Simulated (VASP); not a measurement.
HfO2, 3 atoms in the cell. The cell holds a slab with vacuum, 3 atoms: a = 3.232 Å, b = 3.112 Å, c = 29.276 Å, α = 90.00°, β = 90.00°, γ = 121.29°.  This cell differs from its parent crystal: uniaxial y strain -5.0%.

- Program: VASP 6.6.1
- Task: single point
- Functional: PBE
- Potentials or basis: VASP PAW PBE potentials, release 64 (Hf_pv, O)
- Cutoff: 520 eV
- k mesh: 12 × 12 × 1
- Occupations: fermi-dirac, width 0.02 eV
- Spin: no spin polarisation
- Dipole correction: yes
- Further INCAR settings: ALGO = Normal; EDIFF = 1e-06; NBANDS = 18

Potentials or basis: VASP PAW PBE potentials, release 64 (Hf_pv, O).

The run is started by

```bash
$ cat potpaw_PBE.64/Hf_pv/POTCAR potpaw_PBE.64/O/POTCAR > POTCAR
$ mpirun -np 1 vasp_std > vasp.out
```

Hardware: 1 thread of Intel(R) Xeon(R) Platinum 8488C (Sapphire Rapids) (shared host).

Problem. How long does it take, and how much memory?

Solution. Wall time 3.4 min on 1 thread of Intel(R) Xeon(R) Platinum 8488C (Sapphire Rapids) (shared host), peak memory 0.47 GiB. Counts: scf iterations 23, k points 43.
